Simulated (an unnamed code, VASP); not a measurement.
# Two plane-wave programs on HgPt

The input POSCAR:

```
HgPt
1.0
    2.6993326406      0.0000000000      0.0000000000
    0.0000000000      2.6993326406      0.0000000000
    0.0000000000      0.0000000000      3.4752431338
Hg Pt
1 1
Direct
    0.0000000000      0.0000000000      0.0000000000
    0.5000000000      0.5000000000      0.5000000000
```

Contents of INCAR.step1:

```
PREC = Accurate
ENCUT = 470
ISMEAR = -1
SIGMA = 0.05
LREAL = False
LASPH = True
NELM = 120
NBANDS = 26
GGA = PE
ALGO = Normal
EDIFF = 1E-5
LWAVE = True
LCHARG = False
GGA_COMPAT = False
```

Contents of INCAR.step2:

```
PREC = Accurate
ENCUT = 470
EDIFF = 1E-8
ISMEAR = -1
SIGMA = 0.05
LREAL = False
LASPH = True
NELM = 120
ALGO = Normal
ISIF = 2
LWAVE = False
LCHARG = False
METAGGA = R2SCAN
LMIXTAU = True
LEFG = True
NBANDS = 26
ISTART = 1
GGA_COMPAT = False
```

The input KPOINTS:

```
Automatic mesh
0
Gamma
  12 12 10
```

Input for the unnamed code:

```yaml
crystal:
  lattice:
    - [2.6993326406, 0.0, 0.0]
    - [0.0, 2.6993326406, 0.0]
    - [0.0, 0.0, 3.4752431338]
  atoms:
    - { symbol: Hg, position: [0.0, 0.0, 0.0] }
    - { symbol: Pt, position: [0.5, 0.5, 0.5] }
kpoints:
  mp_grid: { grid: [12, 12, 10] }
  band_path:
    path:
      - [0.0, 0.0, 0.0]
      - [0.0, 0.5, 0.0]
      - [0.5, 0.5, 0.0]
      - [0.0, 0.0, 0.0]
      - [0.0, 0.0, 0.5]
      - [0.0, 0.5, 0.5]
      - [0.5, 0.5, 0.5]
      - [0.0, 0.0, 0.5]
      - [0.0, 0.5, 0.0]
    npoints: 6
scf:
  occupations: { method: fermi_dirac, width: 0.05 }
hamiltonian:
  xc: r2scan
  pseudopotentials: { kind: paw }
output:
  forces: true
  stress: true
  eigenvalues: true
  efg: { contact_densities: true }
  populations: true
```

Alike in both runs: task electric field gradients; functional r2SCAN; k mesh 12 × 12 × 10; occupations fermi-dirac, width 0.05 eV; no spin polarisation.

|  | VASP | unnamed code |
| --- | --- | --- |
| version | VASP 6.6.1 | unnamed code |
| potentials or method | VASP PAW PBE potentials, release 64 (Hg_sv_GW, Pt_sv_GW) | PAW with the unnamed code's default frozen-core files, scalar-relativistic |
| plane-wave cutoff (eV) | 470 | 500 |
| valence electrons in the cell | 38 | 38 |

|  | VASP | unnamed code | unnamed code less VASP |
| --- | --- | --- | --- |
| size of Vzz on the site where it differs most (V/Å²) | 201.7 | 173.8 | -27.89 |

VASP's potentials were made for PBE, not for r2SCAN. The functional is the same, so the differences come from potentials, cutoffs and numerics.

Spin-orbit coupling is off throughout.

How long it took:

- unnamed code: 15 s of wall time on 1 thread of an Arm Neoverse V2, started by `dft run input.yaml --threads 1 --pin off --max-ram 2048MiB --backend cpu --events-out ev --progress --plain --runs-dir out`.

Each time is that of a single run on a host shared with other jobs, which can slow it. A run may also have computed things that aren't shown. The unnamed code was a development build.
